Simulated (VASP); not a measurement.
# Zr (Pm-3m) in VASP: single point with PBEsol

Aim: the single point of Zr with PBEsol.

Program: VASP 6.6.1. These are calculated values, not measurements. Logs are shortened: lines on timing, memory, paths and dates and some standing lists are left out, and cuts for length are marked.

**1. The cell of the first run**

Symmetry: Pm-3m, No. 221, cubic system. The conventional cell has a = 4.082 Å, b = 4.082 Å, c = 4.082 Å, α = 90.00°, β = 90.00°, γ = 90.00°. Within 5.4 Å of Zr (site symmetry m-3m) lie 6 Zr at 4.08 Å.

**2. Single point, PBEsol**

INCAR

```
PREC     = Accurate       # precision mode
ENCUT    = 500            # plane-wave cutoff, eV
EDIFF    = 1E-6           # SCF threshold, eV
ISMEAR   = -1             # smearing method
SIGMA    = 0.15           # smearing width, eV
LREAL    = F              # projectors in reciprocal space
LASPH    = T              # aspherical terms in the spheres
NELM     = 120            # most SCF steps
ALGO     = Normal         # electronic algorithm
ISIF     = 2              # what is computed and relaxed
LWAVE    = F              # write WAVECAR
LCHARG   = F              # write CHGCAR
GGA      = PS             # functional
NBANDS   = 12             # bands
GGA_COMPAT= F
```

KPOINTS

```
regular mesh
0
Gamma
  6 6 6
```

POSCAR

```
Zr
1.0
    4.0819600000      0.0000000000      0.0000000000
    0.0000000000      4.0819600000      0.0000000000
    0.0000000000      0.0000000000      4.0819600000
Zr
1
Direct
    0.0000000000      0.0000000000      0.0000000000
```

Potentials or basis: VASP PAW PBE potentials, release 64 (Zr_sv).

On the command line:

```
$ cat potpaw_PBE.64/Zr_sv/POTCAR > POTCAR
$ mpirun -np 1 vasp_std > vasp.out
```

OUTCAR:

```text
PREC = Accurate
   ENCUT = 500
   EDIFF = 1E-6
   ISMEAR = -1
   LREAL = F
   LASPH = T
   NELM = 120
   ISIF = 2
   GGA = PS

 ion  position               nearest neighbor table
   1  0.000  0.000  0.000-

  LATTYP: Found a simple cubic cell.
 ALAT       =     4.0819600000

  Lattice vectors:

 A1 = (   4.0819600000,   0.0000000000,   0.0000000000)
 A2 = (   0.0000000000,   4.0819600000,   0.0000000000)
 A3 = (   0.0000000000,   0.0000000000,   4.0819600000)

Analysis of symmetry for initial positions (statically):
=====================================================================
 Subroutine PRICEL returns:
 Original cell was already a primitive cell.

 Routine SETGRP: Setting up the symmetry group for a
 simple cubic supercell.

 Subroutine GETGRP returns: Found 48 space group operations
 (whereof 48 operations were pure point group operations)
 out of a pool of 48 trial point group operations.

The static configuration has the point symmetry O_h .

Analysis of symmetry for dynamics (positions and initial velocities):
=====================================================================
 Subroutine PRICEL returns:
 Original cell was already a primitive cell.

 Routine SETGRP: Setting up the symmetry group for a
 simple cubic supercell.

 Subroutine GETGRP returns: Found 48 space group operations
 (whereof 48 operations were pure point group operations)
 out of a pool of 48 trial point group operations.

The dynamic configuration has the point symmetry O_h .

 Subroutine INISYM returns: Found 48 space group operations
 (whereof 48 operations are pure point group operations),
 and found     1 'primitive' translations

----------------------------------------------------------------------------------------

                                     Primitive cell

  volume of cell :      68.0152

  direct lattice vectors                    reciprocal lattice vectors
     4.081960000  0.000000000  0.000000000     0.244980353  0.000000000  0.000000000
     0.000000000  4.081960000  0.000000000     0.000000000  0.244980353  0.000000000
     0.000000000  0.000000000  4.081960000     0.000000000  0.000000000  0.244980353

  length of vectors
     4.081960000  4.081960000  4.081960000     0.244980353  0.244980353  0.244980353

  position of ions in fractional coordinates (direct lattice)
     0.000000000  0.000000000  0.000000000

  ion indices of the primitive-cell ions
   primitive index   ion index
                 1           1

----------------------------------------------------------------------------------------

 KPOINTS: regular mesh

Automatic generation of k-mesh.
 Grid dimensions read from file:
 generate k-points for:    6    6    6

 Generating k-lattice:

  Cartesian coordinates                     Fractional coordinates (reciprocal lattice)
     0.040830059  0.000000000  0.000000000     0.166666667  0.000000000  0.000000000
     0.000000000  0.040830059  0.000000000     0.000000000  0.166666667  0.000000000
     0.000000000  0.000000000  0.040830059     0.000000000  0.000000000  0.166666667

  Length of vectors
     0.040830059  0.040830059  0.040830059

  Shift w.r.t. Gamma in fractional coordinates (k-lattice)
     0.000000000  0.000000000  0.000000000

 Subroutine IBZKPT returns following result:
 ===========================================

 Found     20 irreducible k-points:

 Following reciprocal coordinates:
            Coordinates               Weight
  0.000000  0.000000  0.000000      1.000000
  0.166667  0.000000  0.000000      6.000000
  0.333333  0.000000  0.000000      6.000000
  0.500000  0.000000  0.000000      3.000000
  0.166667  0.166667  0.000000     12.000000
  0.333333  0.166667  0.000000     24.000000
[... 12 lines left out ...]
  0.500000  0.500000  0.333333      6.000000
  0.500000  0.500000  0.500000      1.000000
   k-points           NKPTS =     20   k-points in BZ     NKDIM =     20   number of bands    NBANDS=     12
   number of dos      NEDOS =    301   number of ions     NIONS =      1
   total plane-waves  NPLWV =  27000
   dimension x,y,z NGX =    30 NGY =   30 NGZ =   30
   dimension x,y,z NGXF=    60 NGYF=   60 NGZF=   60
   ions per type =               1
   NGX,Y,Z   is equivalent  to a cutoff of  12.22, 12.22, 12.22 a.u.
   NGXF,Y,Z  is equivalent  to a cutoff of  24.44, 24.44, 24.44 a.u.
 SYSTEM =  unknown system
   PREC   = accura    normal or accurate (medium, high low for compatibility)
   ISTART =      0    job   : 0-new  1-cont  2-samecut
   ICHARG =      2    charge: 1-file 2-atom 10-const
   ISPIN  =      1    spin polarized calculation?
   LNONCOLLINEAR =      F non collinear calculations
   LSORBIT =      F    spin-orbit coupling
   LASPH  =      T    aspherical Exc in radial PAW
   ENCUT  =  500.0 eV  36.75 Ry    6.06 a.u.   7.44  7.44  7.44*2*pi/ulx,y,z
   NELM   =    120;   NELMIN=  2; NELMDL= -5     # of ELM steps
   EDIFF  = 0.1E-05   stopping-criterion for ELM
   LREAL  =      F    real-space projection
   EDIFFG = 0.1E-04   stopping-criterion for IOM
   NSW    =      0    number of steps for IOM
   IBRION =     -1    ionic relax: 0-MD 1-quasi-New 2-CG
   NFREE  =      0    steps in history (QN), initial steepest desc. (CG)
   ISIF   =      2    stress and relaxation
   ISYM   =      2    0-nonsym 1-usesym 2-fastsym
   POTIM  = 0.5000    time-step for ionic-motion
   TEBEG  =    0.0;   TEEND  =   0.0 temperature during run
   PSTRESS=    0.0 pullay stress
   NELECT =      12.0000    total number of electrons
   NUPDOWN=      -1.0000    fix difference up-down
   EMIN   =  10.00;   EMAX   =-10.00  energy-range for DOS
   EFERMI =   0.00;   METHOD = LEGACY
   ISMEAR =    -1;   SIGMA  =   0.15  broadening in eV -4-tet -1-fermi 0-gaus
   EFERMI_NEDOS =   21; number of points for ismear=-14 and -15
   IALGO  =     38    algorithm
   IMIX   =      4    mixing-type and parameters
     AMIX     =   0.40;   BMIX     =  1.00
     AMIX_MAG =   1.60;   BMIX_MAG =  1.00
  volume/ion in A,a.u.               =      68.02       458.99
  Fermi-wavevector in a.u.,A,eV,Ry     =   0.918191  1.735130 11.470735  0.843075
  Thomas-Fermi vector in A             =   2.043245
   LORBIT       =      0    0 simple, 1 ext, 2 COOP (PROOUT), +10 PAW based schemes
   GGA     = PS    functional components
   LHFCALC =     F    Hartree Fock is set to
   AEXX    =    0.0000 exact exchange contribution
   IVDW    =     0    specifies the selected vdW correction
   LEPSILON=     F    determine dielectric tensor
   LRPA    =     F    only Hartree local field effects (RPA)
 non-spin polarized calculation
  energy-cutoff  :      500.00
  volume of cell :       68.02
 maximum number of plane-waves:      1755
 NGX is ok and might be reduce to    30
   NGX = 15   NGY = 15   NGZ = 15

 number of electron      11.9999998 magnetization

 Free energy of the ion-electron system (eV)
  ---------------------------------------------------
  ext. energy  EPLUGINS =         0.00000000
  ---------------------------------------------------
  free energy    TOTEN  =        -4.93749069 eV

  energy without entropy =       -4.59853706  energy(sigma->0) =       -4.76801388

 E-fermi :   0.9046     XC(G=0):  -7.0176

 val. band max:        0.8831973216   @ k =   0.3333   0.1667   0.1667
 cond. band min:       0.9106661974   @ k =   0.3333   0.0000   0.0000
 fundamental gap:      0.0274688759
 Fermi energy:         0.9045920352

 k-point     1 :       0.0000    0.0000    0.0000
  band No.  band energies     occupation
      1     -49.4063      2.00000
      2     -27.3307      2.00000
      3     -27.3307      2.00000
      4     -27.3307      2.00000
      5      -2.0819      2.00000
      6       0.4628      1.90008
      7       0.4628      1.90008
      8       2.3269      0.00015
      9       2.3269      0.00015
     10       2.3269      0.00015
     11       7.3929      0.00000
     12       7.3929      0.00000

 k-point     2 :       0.1667    0.0000    0.0000
  band No.  band energies     occupation
      1     -49.4059      2.00000
      2     -27.3395      2.00000
      3     -27.3301      2.00000
      4     -27.3301      2.00000
      5      -1.8101      2.00000
      6       0.5108      1.86494
      7       0.6047      1.76148
      8       2.1505      0.00049
      9       2.1505      0.00049
     10       2.3408      0.00014
     11       5.8370      0.00000
     12       7.8231      0.00000

 k-point     3 :       0.3333    0.0000    0.0000
  band No.  band energies     occupation
      1     -49.4051      2.00000
      2     -27.3570      2.00000
      3     -27.3288      2.00000
      4     -27.3288      2.00000
      5      -1.1267      2.00000
      6       0.6110      1.75250
      7       0.9107      0.97976
      8       1.8455      0.00377
      9       1.8455      0.00377
     10       2.3689      0.00012
     11       3.9540      0.00000
     12       8.7944      0.00000
[... 226 lines left out ...]
 k-point    19 :       0.5000    0.5000    0.3333
  band No.  band energies     occupation
      1     -49.4021      2.00000
      2     -27.3604      2.00000
      3     -27.3604      2.00000
      4     -27.3511      2.00000
      5       0.6457      1.69773
      6       0.9208      0.94595
      7       0.9208      0.94595
      8       1.9017      0.00259
      9       2.7762      0.00001
     10       4.1236      0.00000
     11       4.1236      0.00000
     12       4.2040      0.00000

 k-point    20 :       0.5000    0.5000    0.5000
  band No.  band energies     occupation
      1     -49.4018      2.00000
      2     -27.3596      2.00000
      3     -27.3596      2.00000
      4     -27.3596      2.00000
      5       0.7458      1.48480
      6       0.7458      1.48480
      7       0.7458      1.48480
      8       2.7854      0.00001
      9       2.7854      0.00001
     10       4.5106      0.00000
     11       4.5106      0.00000
     12       4.5106      0.00000

------------------------ aborting loop because EDIFF is reached ----------------------------------------

  FORCE on cell =-STRESS in cart. coord.  units (eV):
  Direction    XX          YY          ZZ          XY          YZ          ZX
  --------------------------------------------------------------------------------------
  -------------------------------------------------------------------------------------
  Total       -4.1782793     -4.1782793     -4.1782793     -0.0000000     -0.0000000      0.0000000
  in kB      -98.4241820    -98.4241820    -98.4241820     -0.0000000     -0.0000000      0.0000000
  external PRESSURE =     -98.4241820 kB  Pullay stress =       0.0000000 kB

 VOLUME and BASIS-vectors are now :
 -----------------------------------------------------------------------------
  energy-cutoff  :      500.00
  volume of cell :       68.02
      direct lattice vectors                 reciprocal lattice vectors
     4.081960000  0.000000000  0.000000000     0.244980353  0.000000000  0.000000000
     0.000000000  4.081960000  0.000000000     0.000000000  0.244980353  0.000000000
     0.000000000  0.000000000  4.081960000     0.000000000  0.000000000  0.244980353

 POSITION                                       TOTAL-FORCE (eV/Angst)
 -----------------------------------------------------------------------------------
      0.00000      0.00000      0.00000         0.000000      0.000000      0.000000
 -----------------------------------------------------------------------------------
    total drift:                                0.000000      0.000000     -0.000000

  FREE ENERGIE OF THE ION-ELECTRON SYSTEM (eV)
  ---------------------------------------------------
  free  energy   TOTEN  =        -4.9374906903 eV

  energy  without entropy=       -4.5985370631  energy(sigma->0) =       -4.76801388
```

Run time: 29 s. Hardware: 1 thread of Intel Xeon 8259CL, shared host; peak memory 0.16 GiB.

Results:

```
Free energy            : -4.9375 eV
Pressure               : -9.8 GPa
Band gap on the k mesh : zero (band 6 reaches 1.10 eV, above the bottom of band 7 at 0.46 eV)
```

Levels at points of the mesh, in eV from the Fermi level:
| k point | band 4 | band 5 | band 6 | band 7 | band 8 | band 9 |
| --- | --- | --- | --- | --- | --- | --- |
| (0.00, 0.00, 0.00) | -28.24 | -2.99 | -0.44 | -0.44 | 1.42 | 1.42 |
| (0.50, 0.00, 0.00) | -28.23 | -1.55 | -0.24 | 0.15 | 0.81 | 0.81 |
| (0.50, 0.50, 0.00) | -28.23 | -0.53 | -0.50 | 0.92 | 0.92 | 1.84 |
| (0.50, 0.50, 0.50) | -28.26 | -0.16 | -0.16 | -0.16 | 1.88 | 1.88 |

Caveat: the PAW data sets were made with another functional, which shifts forces and pressure a little.
